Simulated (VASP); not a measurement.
The system is NaZr.

```
CELL_PARAMETERS angstrom
0.00000 2.74314 2.74314
2.74314 0.00000 2.74314
2.74314 2.74314 0.00000
ATOMIC_POSITIONS crystal
Na 0.00000 0.00000 0.00000
Zr 0.75000 0.75000 0.75000
```

```yaml
Program: VASP 6.6.1
Task: relaxation of cell and atoms
Functional: PBE
Potentials_or_basis: VASP PAW PBE potentials, release 64 (Na_pv, Zr_sv)
Cutoff: 500 eV
k_mesh: 6 × 6 × 6
Occupations: gaussian, width 0.1 eV
Spin: no spin polarisation
```

At the start: pressure 24.1 GPa; volume 20.64 Å³/atom.

Question: How do energy, volume and symmetry change on relaxing?

Answer: Over 5 steps the energy falls by 710.6 meV/atom and the volume is 35.33 Å³/atom (+71.1 %); space group F-43m (No. 216, to 0.1 Å) before and after.

Step by step:
```
step  energy change (eV)  largest force (eV/Å)  pressure (GPa)  volume (Å³)
   1              0.0000                0.0000           24.14        41.28
   2             -1.3725                0.0000            2.31        62.79
   3             -1.4134                0.0000            0.81        67.08
   4             -1.3996                0.0000           -1.07        76.24
   5             -1.4211                0.0000           -0.09        70.65
```

Final structure:
```cif
data_structure
_symmetry_space_group_name_H-M 'P 1'
_symmetry_Int_Tables_number 1
_cell_length_a 4.6404
_cell_length_b 4.6404
_cell_length_c 4.6404
_cell_angle_alpha 60.000
_cell_angle_beta 60.000
_cell_angle_gamma 60.000
_cell_volume 70.65
loop_
_atom_site_label
_atom_site_type_symbol
_atom_site_fract_x
_atom_site_fract_y
_atom_site_fract_z
_atom_site_occupancy
Na1 Na 0.00000 0.00000 0.00000 1
Zr1 Zr 0.75000 0.75000 0.75000 1
```

Caveat: the volume moved by over 15 % at a fixed basis, so the end points are rough.

Timing: the PBE cell relaxation behind this (2 atoms in its input) took 38 s of wall time on one MPI rank of Intel Xeon 8481C. The command was `mpirun -np 1 vasp_std > vasp.out`. The host was shared, so the time is rough.
